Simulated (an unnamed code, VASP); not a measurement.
One calculation of HfO2, two programs

```xyz
6
Lattice="3.6043 0.0000 0.0000 0.0000 3.6043 0.0000 0.0000 0.0000 5.2640" Properties=species:S:1:pos:R:3 pbc="T T T"
Hf    1.8022    1.3522    2.1820
Hf    0.0000    0.0000    0.0000
O     0.0000    1.8022    3.6493
O     1.8022    0.0000    4.2467
O     1.8022    0.0000    1.6147
O     0.0000    1.8022    1.0173
```

Alike in both runs: task single point; functional PBE; k mesh 6 × 6 × 4; occupations gaussian, width 0.05 eV; no spin polarisation.

|  | VASP | unnamed code |
| --- | --- | --- |
| version | VASP 6.6.1 | unnamed code |
| potentials or method | VASP PAW PBE potentials, release 64 (Hf_pv, O) | scalar-relativistic, plane waves, PAW |
| plane-wave cutoff (eV) | 520 | 420 |
| valence electrons in the cell | 44 | 76 |

|  | VASP | unnamed code | unnamed code less VASP |
| --- | --- | --- | --- |
| gap on the k mesh at the Fermi level (eV) | 2.49 | 2.55 | +0.058 |
| least direct gap on the mesh (eV) | 2.76 | 2.80 | +0.037 |
| rms of the force components (eV/Å) | 13.309 | 12.190 | -1.1187 |

Atom by atom the forces differ by 1.139 eV/Å (rms over components). VASP's potentials hold 44 valence electrons a cell and the unnamed code's 76, so a difference there can come from the potentials and not from the codes.

Neither program's run includes spin-orbit coupling.

Run times:

|  | VASP | unnamed code |
| --- | --- | --- |
| wall time | not given | 8.2 s |
| run on | 1 core | 2 threads |
| processor | Intel Xeon 8259CL | Intel Xeon Platinum 8488C (Sapphire Rapids) |
| launch command | `mpirun -np 1 vasp_std > vasp.out` | `dft run input.yaml --threads 2 --pin off --max-ram 5120MiB --backend cpu --events-out ev --progress --plain --runs-dir out` |

Each time is that of a single run on a host shared with other jobs, which can slow it. A time includes anything else that the run computed. The unnamed code was a development build.
